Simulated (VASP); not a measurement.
# BiO5 (Fmmm) in VASP: single point with PBE

Aim: the single point of BiO5 with PBE.

Program: VASP 6.6.1. These are calculated values, not measurements. Logs are shortened: lines on timing, memory, paths and dates and some standing lists are left out, and cuts for length are marked.

## Step 1: The cell of the first run

Symmetry: Fmmm, No. 69, orthorhombic system. Conventional cell: a = 4.312 Å, b = 8.041 Å, c = 10.259 Å, α = 90.00°, β = 90.00°, γ = 90.00°. Within 2.9 Å of Bi (site symmetry mmm) lie 6 O at 2.16 to 2.37 Å. O (site symmetry m) has 1 O at 1.29 Å within 1.7 Å. Within 3.0 Å of O (site symmetry mmm) lie 2 Bi at 2.16 Å and 4 O at 2.92 Å.

The cell was generated, and may not be a known phase.

## Step 2: Single point, PBE

Input file INCAR:

```
PREC = Accurate ; ENCUT = 1340
EDIFF = 1E-6 ; ISMEAR = 0
SIGMA = 0.1 ; LREAL = F
LASPH = T ; NELM = 120
ALGO = Normal ; ISIF = 2
LWAVE = F ; LCHARG = T
GGA = PE ; LELF = T
LVHAR = T ; NBANDS = 32
GGA_COMPAT = F
```

Input file KPOINTS:

```
regular mesh
0
Gamma
  6 6 6
```

Input file POSCAR:

```
BiO5
1.0
    0.0000000000      4.0205567598      5.1293981801
    2.1560062824      0.0000000000      5.1293981801
    2.1560062824      4.0205567598      0.0000000000
Bi O
1 5
Direct
    0.5000000000      0.5000000000      0.5000000000
    0.3581789417      0.1972682150      0.8027317850
    0.1972682150      0.3581789417      0.6418210583
    0.6418210583      0.8027317850      0.1972682150
    0.8027317850      0.6418210583      0.3581789417
    0.0000000000      0.0000000000      0.0000000000
```

Potentials or basis: VASP PAW PBE potentials, release 64 (Bi_d, O_h).

Launch:

```console
cat potpaw_PBE.64/Bi_d/POTCAR potpaw_PBE.64/O_h/POTCAR > POTCAR
mpirun -np 1 vasp_std > vasp.out
```

OUTCAR:

```text
PREC = Accurate
   ENCUT = 1340
   EDIFF = 1E-6
   ISMEAR = 0
   LREAL = F
   LASPH = T
   NELM = 120
   ISIF = 2
   GGA = PE

 ion  position               nearest neighbor table
   1  0.500  0.500  0.500-   6 2.16   6 2.16   4 2.37   5 2.37   2 2.37   3 2.37
   2  0.358  0.197  0.803-   3 1.29   1 2.37
   3  0.197  0.358  0.642-   2 1.29   1 2.37
   4  0.642  0.803  0.197-   5 1.29   1 2.37
   5  0.803  0.642  0.358-   4 1.29   1 2.37
   6  0.000  0.000  0.000-   1 2.16   1 2.16

  LATTYP: Found a face centered orthorhombic cell.
 ALAT       =     4.3120125648
 B/A-ratio  =     1.8648168109
 C/A-ratio  =     2.3791202382

  Lattice vectors:

 A1 = (   0.0000000000,   4.0205567598,   5.1293981801)
 A2 = (   2.1560062824,   0.0000000000,   5.1293981801)
 A3 = (   2.1560062824,   4.0205567598,   0.0000000000)

Analysis of symmetry for initial positions (statically):
=====================================================================
 Subroutine PRICEL returns:
 Original cell was already a primitive cell.

 Routine SETGRP: Setting up the symmetry group for a
 face centered orthorhombic supercell.

 Subroutine GETGRP returns: Found  8 space group operations
 (whereof  8 operations were pure point group operations)
 out of a pool of  8 trial point group operations.

The static configuration has the point symmetry D_2h.

Analysis of symmetry for dynamics (positions and initial velocities):
=====================================================================
 Subroutine PRICEL returns:
 Original cell was already a primitive cell.

 Routine SETGRP: Setting up the symmetry group for a
 face centered orthorhombic supercell.

 Subroutine GETGRP returns: Found  8 space group operations
 (whereof  8 operations were pure point group operations)
 out of a pool of  8 trial point group operations.

The dynamic configuration has the point symmetry D_2h.

 Subroutine INISYM returns: Found  8 space group operations
 (whereof  8 operations are pure point group operations),
 and found     1 'primitive' translations

----------------------------------------------------------------------------------------

                                     Primitive cell

  volume of cell :      88.9268

  direct lattice vectors                    reciprocal lattice vectors
     0.000000000  4.020556760  5.129398180    -0.231910270  0.124360886  0.097477322
     2.156006282  0.000000000  5.129398180     0.231910270 -0.124360886  0.097477322
[... 92 lines left out ...]
   NELM   =    120;   NELMIN=  2; NELMDL= -5     # of ELM steps
   EDIFF  = 0.1E-05   stopping-criterion for ELM
   LREAL  =      F    real-space projection
   EDIFFG = 0.1E-04   stopping-criterion for IOM
   NSW    =      0    number of steps for IOM
   IBRION =     -1    ionic relax: 0-MD 1-quasi-New 2-CG
   NFREE  =      0    steps in history (QN), initial steepest desc. (CG)
   ISIF   =      2    stress and relaxation
   ISYM   =      2    0-nonsym 1-usesym 2-fastsym
   POTIM  = 0.5000    time-step for ionic-motion
   TEBEG  =    0.0;   TEEND  =   0.0 temperature during run
   PSTRESS=    0.0 pullay stress
   NELECT =      45.0000    total number of electrons
   NUPDOWN=      -1.0000    fix difference up-down
   EMIN   =  10.00;   EMAX   =-10.00  energy-range for DOS
   EFERMI =   0.00;   METHOD = LEGACY
   ISMEAR =     0;   SIGMA  =   0.10  broadening in eV -4-tet -1-fermi 0-gaus
   EFERMI_NEDOS =   21; number of points for ismear=-14 and -15
   IALGO  =     38    algorithm
   IMIX   =      4    mixing-type and parameters
     AMIX     =   0.40;   BMIX     =  1.00
     AMIX_MAG =   1.60;   BMIX_MAG =  1.00
  volume/ion in A,a.u.               =      14.82       100.02
  Fermi-wavevector in a.u.,A,eV,Ry     =   1.304572  2.465284 23.155873  1.701909
  Thomas-Fermi vector in A             =   2.435499
   LORBIT       =      0    0 simple, 1 ext, 2 COOP (PROOUT), +10 PAW based schemes
   GGA     = PE    functional components
   LHFCALC =     F    Hartree Fock is set to
   AEXX    =    0.0000 exact exchange contribution
   IVDW    =     0    specifies the selected vdW correction
   LEPSILON=     F    determine dielectric tensor
   LRPA    =     F    only Hartree local field effects (RPA)
 non-spin polarized calculation
 Gauss-broadening in eV      SIGMA  =   0.10
  energy-cutoff  :     1340.00
  volume of cell :       88.93
 maximum number of plane-waves:      9938
 NGX is ok and might be reduce to    80

 number of electron      45.0000000 magnetization

 Free energy of the ion-electron system (eV)
  ---------------------------------------------------
  ext. energy  EPLUGINS =         0.00000000
  ---------------------------------------------------
  free energy    TOTEN  =       -29.08311063 eV

  energy without entropy =      -29.06228050  energy(sigma->0) =      -29.07269556

 E-fermi :   2.5286     XC(G=0):  -9.2862

 val. band max:        2.5245028693   @ k =   0.5000   0.0000   0.1667
 cond. band min:       2.5292542922   @ k =  -0.3333   0.0000   0.3333
 fundamental gap:      0.0047514230
 Fermi energy:         2.5285913665

 k-point     1 :       0.0000    0.0000    0.0000
  band No.  band energies     occupation
      1     -22.9093      2.00000
      2     -21.4750      2.00000
      3     -19.7932      2.00000
      4     -19.7531      2.00000
      5     -19.6453      2.00000
      6     -19.5349      2.00000
[... 829 lines left out ...]
     31      13.6104      0.00000
     32      13.7714      0.00000

 [... further k-points ...]
[... 5 lines left out ...]
  --------------------------------------------------------------------------------------
  -------------------------------------------------------------------------------------
  Total        2.0276243     -0.3394594      8.0244817      0.0000000      0.0000000      0.0000000
  in kB       36.5313258     -6.1159768    144.5755811      0.0000000      0.0000000      0.0000000
  external PRESSURE =      58.3303100 kB  Pullay stress =       0.0000000 kB

 VOLUME and BASIS-vectors are now :
 -----------------------------------------------------------------------------
  energy-cutoff  :     1340.00
  volume of cell :       88.93
      direct lattice vectors                 reciprocal lattice vectors
     0.000000000  4.020556760  5.129398180    -0.231910270  0.124360886  0.097477322
     2.156006282  0.000000000  5.129398180     0.231910270 -0.124360886  0.097477322
     2.156006282  4.020556760  0.000000000     0.231910270  0.124360886 -0.097477322

 POSITION                                       TOTAL-FORCE (eV/Angst)
 -----------------------------------------------------------------------------------
      2.15601      4.02056      5.12940        -0.000000     -0.000000      0.000000
      2.15601      4.66751      2.84911        -0.000000     -0.215216     -0.183919
      2.15601      3.37361      2.84911        -0.000000      0.215216     -0.183919
      2.15601      3.37361      7.40969        -0.000000      0.215216      0.183919
      2.15601      4.66751      7.40969        -0.000000     -0.215216      0.183919
      0.00000      0.00000      0.00000         0.000000     -0.000000     -0.000000
 -----------------------------------------------------------------------------------
    total drift:                                0.000000      0.000000      0.000000

  FREE ENERGIE OF THE ION-ELECTRON SYSTEM (eV)
  ---------------------------------------------------
  free  energy   TOTEN  =       -29.0831106279 eV

  energy  without entropy=      -29.0622805017  energy(sigma->0) =      -29.07269556
```

OSZICAR:

```text
N       E                     dE             d eps       ncg     rms          rms(c)
DAV:   1     0.763944809057E+03    0.76394E+03   -0.37230E+04  2952   0.301E+03
DAV:   2     0.112404575453E+03   -0.65154E+03   -0.61200E+03  3240   0.689E+02
DAV:   3    -0.229528491207E+02   -0.13536E+03   -0.12897E+03  3784   0.240E+02
DAV:   4    -0.322680850575E+02   -0.93152E+01   -0.90026E+01  3720   0.633E+01
DAV:   5    -0.326004932934E+02   -0.33241E+00   -0.33137E+00  3608   0.123E+01    0.123E+01
DAV:   6    -0.295869031407E+02    0.30136E+01   -0.10407E+01  4408   0.276E+01    0.880E+00
DAV:   7    -0.293460561557E+02    0.24085E+00   -0.10147E+01  3824   0.108E+01    0.359E+00
DAV:   8    -0.291186443186E+02    0.22741E+00   -0.66910E-01  3872   0.558E+00    0.179E+00
DAV:   9    -0.290897448742E+02    0.28899E-01   -0.28555E-01  4328   0.416E+00    0.104E+00
DAV:  10    -0.290837226959E+02    0.60222E-02   -0.73414E-02  3944   0.185E+00    0.221E-01
DAV:  11    -0.290829636493E+02    0.75905E-03   -0.72558E-03  3656   0.576E-01    0.104E-01
DAV:  12    -0.290830493766E+02   -0.85727E-04   -0.88677E-04  4136   0.212E-01    0.341E-02
DAV:  13    -0.290831081079E+02   -0.58731E-04   -0.14831E-04  3416   0.953E-02    0.166E-02
DAV:  14    -0.290831104422E+02   -0.23343E-05   -0.28938E-05  3752   0.483E-02    0.807E-03
DAV:  15    -0.290831106279E+02   -0.18574E-06   -0.42282E-06  3072   0.149E-02
   1 F= -.29083111E+02 E0= -.29072696E+02  d E =-.208301E-01
```

Run time: 11 min. Hardware: 1 thread of Intel Xeon Platinum 8488C (Sapphire Rapids), shared host; peak memory 0.85 GiB.

What came out:

| Item | Value |
| --- | --- |
| Free energy | -29.0831 eV |
| Pressure | 5.8 GPa |
| Largest force | 0.283 eV/Å |
| Band gap on the k mesh | zero (an odd number of electrons rules out a gap without spin polarisation) |

Forces in eV/Å, atoms in the order of the input:
```
Bi   0.000  0.000  0.000
O    0.000 -0.215 -0.184
O    0.000  0.215 -0.184
O    0.000  0.215  0.184
O    0.000 -0.215  0.184
O    0.000  0.000  0.000
```

Caveat: the stress differs along the axes, from -1 to 14 GPa; spin-orbit coupling is left out, which moves the levels of the heavy elements; an odd number of electrons without spin polarisation forces a metal; a magnetic or distorted state may lie lower.
